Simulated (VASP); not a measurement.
Wanted: the native input for a VASP 6.6.1 run.

```
Task                   : single point
Functional             : PBE
Dispersion             : D3(BJ)
Potentials or basis    : VASP PAW PBE potentials, release 64 (Pb_d, Se)
Cutoff                 : 520 eV
k mesh                 : 10 × 10 × 10
Occupations            : gaussian, width 0.03 eV
Spin                   : no spin polarisation
Dipole correction      : no
Further INCAR settings : ALGO = Normal; EDIFF = 1e-06; NBANDS = 17
```

The structure of PbSe lies in POSCAR:

```
PbSe
1.0
   -0.0843449018      2.9827424356      3.0670873374
    2.9827424356     -0.0843449018      3.0670873374
    2.8983975338      2.8983975338      0.0000000000
Pb Se
1 1
Direct
    0.0000000000      0.0000000000      0.0000000000
    0.5000000000      0.5000000000      0.5000000000
```

These files were run (other wordings do the same):

INCAR

```
  PREC = Accurate
  ENCUT = 520
  EDIFF = 1E-6
  ISMEAR = 0
  SIGMA = 0.03
  LREAL = False
  LASPH = True
  NELM = 60
  ALGO = Normal
  ISIF = 2
  LWAVE = False
  LCHARG = False
  GGA = PE
  IVDW = 12
  NBANDS = 17
```

KPOINTS

```
regular mesh
0
Gamma
  10 10 10
```

Potentials or basis: VASP PAW PBE potentials, release 64 (Pb_d, Se).

Run with:

```sh
$ cat potpaw_PBE.64/Pb_d/POTCAR potpaw_PBE.64/Se/POTCAR > POTCAR
$ mpirun -np 1 vasp_std > vasp.out
```

Results of the run:

```
Pressure                   : 3.3 GPa
Band gap on the k mesh     : zero (bands 10 and 11 overlap by 0.21 eV)
Dispersion energy per atom : -0.388 eV
```

Caveat: the cell stands under pressure; semilocal functionals underestimate gaps, and a narrow one can read as zero; spin-orbit coupling is left out, which moves the levels of the heavy elements.

Run time: 46 s on 1 thread of Intel(R) Xeon(R) 6975P-C (Granite Rapids), with other jobs on the host, peak memory 0.31 GiB.
